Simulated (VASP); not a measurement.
Runs of VASP 6.6.1 on CoSn. The structure is that of space group P6/mmm (No. 191), or close to it. The cells are those of the table. 

```csv
task,cell,k mesh,cutoff (eV),gap on the mesh (eV),pressure (GPa)
single point,"a = 5.191, b = 5.191, c = 4.274 Å, angles 90.0, 90.0, 120.0°, 6 atoms",12 × 12 × 8,520,none,4.2
single point,"a = 5.085, b = 5.085, c = 4.332 Å, angles 90.0, 90.0, 120.0°, 6 atoms",12 × 12 × 8,520,none,(b)
single point,"a = 5.133, b = 5.133, c = 4.099 Å, angles 90.0, 90.0, 120.0°, 6 atoms",9 × 9 × 8,520,none,15.0
relaxation of shape and atoms at fixed volume,"relaxed from a = 5.349, b = 5.349, c = 4.272 Å, angles 90.0, 90.0, 120.0°, 6 atoms",12 × 12 × 8,600,none,-3.5
single point,"a = 5.400, b = 5.400, c = 4.313 Å, angles 90.0, 90.0, 120.0°, 6 atoms",12 × 12 × 8,600,none,-6.5
single point,"a = 5.400, b = 5.400, c = 4.313 Å, angles 90.0, 90.0, 120.0°, 6 atoms",12 × 12 × 8,520,none,-6.5
single point,"a = 5.349, b = 5.349, c = 4.272 Å, angles 90.0, 90.0, 120.0°, 6 atoms",12 × 12 × 8,600,none,-3.6
single point,"a = 5.269, b = 5.269, c = 4.209 Å, angles 90.0, 90.0, 120.0°, 6 atoms",12 × 12 × 8,520,none,(a)
relaxation of shape and atoms at fixed volume,"relaxed from a = 5.400, b = 5.400, c = 4.313 Å, angles 90.0, 90.0, 120.0°, 6 atoms",12 × 12 × 8,600,none,-6.5
single point,"a = 5.243, b = 5.243, c = 4.188 Å, angles 90.0, 90.0, 120.0°, 6 atoms",12 × 12 × 8,520,none,4.0
single point,"a = 5.188, b = 5.188, c = 4.144 Å, angles 90.0, 90.0, 120.0°, 6 atoms",9 × 9 × 8,520,none,9.0
single point,"a = 5.191, b = 5.191, c = 4.281 Å, angles 90.0, 90.0, 120.0°, 6 atoms",12 × 12 × 8,520,none,3.9
```

Alike in all rows: level PBE; potentials or basis VASP PAW PBE potentials, release 64 (Co, Sn_d); no spin polarisation; smearing gaussian 0.1 eV.

Question: Fill in the values left out.

Answer: (a) 1.9; (b) 9.1.

Caveats: spin-orbit coupling is left out, which moves the levels of the heavy elements; the run has no spin polarisation; the cell stands under pressure (at least some runs); the cell stands under tension (at least some runs); the relaxation stopped at its first step, so nothing moved (at least some runs).

A k mesh can miss the band edges, and the runs leave out spin-orbit coupling on Sn.

A gap of «none» marks levels without a gap at the run's occupations.

Wall-clock times with 6 atoms in the input: PBE single point (10 runs), 2.5 to 11 min each; PBE cell relaxation (2 runs), 19 min each. They ran on one MPI rank of various AMD EPYC and Intel Xeon processors. Launch command: `mpirun -np 1 vasp_std > vasp.out`. The times give a sense of scale, and aren't a controlled comparison. The hosts were shared, so the times are rough.
